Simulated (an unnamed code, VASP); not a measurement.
**Li2MgSiTe4 in VASP and in the unnamed code**

```
Li Mg Si Te
1.0
    -3.19166    3.19166    5.95856
     3.19166   -3.19166    5.95856
     3.19166    3.19166   -5.95856
Li Mg Si Te
2 1 1 4
Direct
  0.00000 0.00000 0.00000
  0.75000 0.25000 0.50000
  0.25000 0.75000 0.50000
  0.50000 0.50000 0.00000
  0.14585 0.60509 0.99090
  0.39491 0.38581 0.54076
  0.61419 0.15495 0.00910
  0.84505 0.85415 0.45924
```

Alike in both runs: task single point; functional PBE; k mesh 6 × 6 × 6; no spin polarisation.

|  | VASP | unnamed code |
| --- | --- | --- |
| version | VASP 6.6.1 | unnamed code |
| potentials or method | VASP PAW PBE potentials, release 64 (Li_sv, Mg, Si, Te) | plane waves, PAW |
| plane-wave cutoff (eV) | 520 | 420 |
| occupations | gaussian, width 0.01 eV | fixed |
| valence electrons in the cell | 36 | 84 |

```csv
,VASP,unnamed code,unnamed code less VASP
gap on the k mesh at the Fermi level (eV),1.82,1.82,+0.001
rms of the force components (eV/Å),0.070,0.063,-0.0068
```

Atom by atom the forces differ by 0.008 eV/Å (rms over components). VASP's potentials hold 36 valence electrons a cell and the unnamed code's 84, so a difference there can come from the potentials and not from the codes.

Neither program's run includes spin-orbit coupling. Noted on VASP's run: the cutoff is under 1.25 times that of the potentials, so the pressure is a little rough.

Cost of the runs:

|  | VASP | unnamed code |
| --- | --- | --- |
| wall time | not given | 19 s |
| run on | 1 core | 2 threads |
| processor | virtual AMD Turin | Arm Neoverse V2 |
| launch command | `mpirun -np 1 vasp_std > vasp.out` | `dft run input.yaml --threads 2 --pin off --max-ram 3686MiB --backend cpu --events-out ev --progress --plain --runs-dir out` |

Each run was timed once on a host shared with other jobs, which can slow it. A run may also have computed things that aren't shown. The unnamed code was a development build.
